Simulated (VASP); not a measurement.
N, 4 atoms in the cell. The structure is cubic, space group P2_13 (No. 198). The conventional cell has a = 5.649 Å, b = 5.649 Å, c = 5.649 Å, α = 90.00°, β = 90.00°, γ = 90.00°. N (site symmetry 3) has 12 N at 3.78 to 4.25 Å within 5.0 Å. 

```yaml
Program: VASP 6.6.1
Task: single point
Functional: LDA
Potentials_or_basis: VASP PAW LDA potentials, release 64 (N)
Cutoff: 600 eV
k_mesh: 4 × 4 × 4
Occupations: gaussian, width 0.1 eV
Spin: no spin polarisation
Dipole_correction: no
Further_INCAR_settings: ALGO = Normal; EDIFF = 1e-06; NBANDS = 18
```

Potentials or basis: VASP PAW LDA potentials, release 64 (N).

Run with:

```sh
$ cat potpaw_LDA.64/N/POTCAR > POTCAR
$ mpirun -np 1 vasp_std > vasp.out
```

Hardware: 1 thread of Intel Xeon 8481C, on a shared host.

Task: How long does it take, and how much memory?

Result: Run time: 25 s on 1 thread of Intel Xeon 8481C (shared host), peak memory 0.24 GiB. Counts: scf iterations 12, k points 11.
